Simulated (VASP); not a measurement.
# Ta2SiO3: relaxation of cell and atoms with PBE

The system is Ta2SiO3.

```
CELL_PARAMETERS angstrom
1.89803 -5.87738 0.00000
1.89803 5.87738 0.00000
0.00000 0.00000 3.49094
ATOMIC_POSITIONS crystal
Ta 0.65784 0.34216 0.00000
Ta 0.34216 0.65784 0.00000
Si 0.00000 0.00000 0.50000
O 0.82065 0.17935 0.00000
O 0.50000 0.50000 0.00000
O 0.17935 0.82065 0.00000
```

The cell was generated, and may not be a known phase.

```
Program                : VASP 6.6.1
Task                   : relaxation of cell and atoms
Functional             : PBE
Potentials or basis    : VASP PAW PBE potentials, release 64 (Ta_pv, Si, O)
Cutoff                 : 600 eV
k mesh                 : 3 × 3 × 3
Occupations            : gaussian, width 0.15 eV
Spin                   : no spin polarisation
Dipole correction      : no
Further INCAR settings : ALGO = Normal; EDIFF = 1e-07; IBRION = 2; EDIFFG = -0.08; NSW = 36; ISIF = 3
```

```
Relaxed volume                        : 13.32 Å³/atom
Relaxed cell                          : a = 7.087 Å, b = 7.087 Å, c = 3.080 Å, α = 90.00°, β = 90.00°, γ = 148.88°
Space group after relaxing (to 0.1 Å) : Cmmm (No. 65)
Pressure after relaxing               : -0.6 GPa
Largest force after relaxing          : 0.036 eV/Å
Band gap on the k mesh                : zero (bands 22 and 23 overlap by 0.70 eV)
```

Forces on the atoms (eV/Å):
```
Ta   0.000 -0.017  0.000
Ta   0.000  0.017  0.000
Si   0.000  0.000  0.000
O    0.000 -0.036  0.000
O    0.000  0.000  0.000
O    0.000  0.036  0.000
```

Stress tensor (GPa, compression positive):
```
-0.39  0.00  0.00
 0.00 -0.74  0.00
 0.00  0.00 -0.76
```

Final structure:
```xyz
6
Lattice="1.9011 -6.8274 0.0000 1.9011 6.8274 0.0000 0.0000 0.0000 3.0796" Properties=species:S:1:pos:R:3 pbc="T T T"
Ta    1.9011   -1.9901    0.0000
Ta    1.9011    1.9901    0.0000
Si    0.0000    0.0000    1.5398
O     1.9011   -4.1212    0.0000
O     1.9011    0.0000    0.0000
O     1.9011    4.1212    0.0000
```

Levels at points of the mesh, in eV from the Fermi level:
| k point | band 18 | band 19 | band 20 | band 21 | band 22 | band 23 | band 24 | band 25 | band 26 |
| --- | --- | --- | --- | --- | --- | --- | --- | --- | --- |
| (0.00, 0.00, 0.00) | -4.27 | -3.52 | -3.31 | -3.27 | 0.53 | 1.72 | 1.82 | 1.95 | 1.99 |

Wall time 9.1 min on 1 thread of Intel Xeon 8481C (shared host), peak memory 0.27 GiB.

Caveat: the k points lie up to 0.68 Å⁻¹ apart in the final cell, too coarse for converged energies and pressures of a metal; spin-orbit coupling is left out, which moves the levels of the heavy elements; the relaxation stopped at a loose force limit of 0.08 eV/Å, so its end isn't a converged minimum.
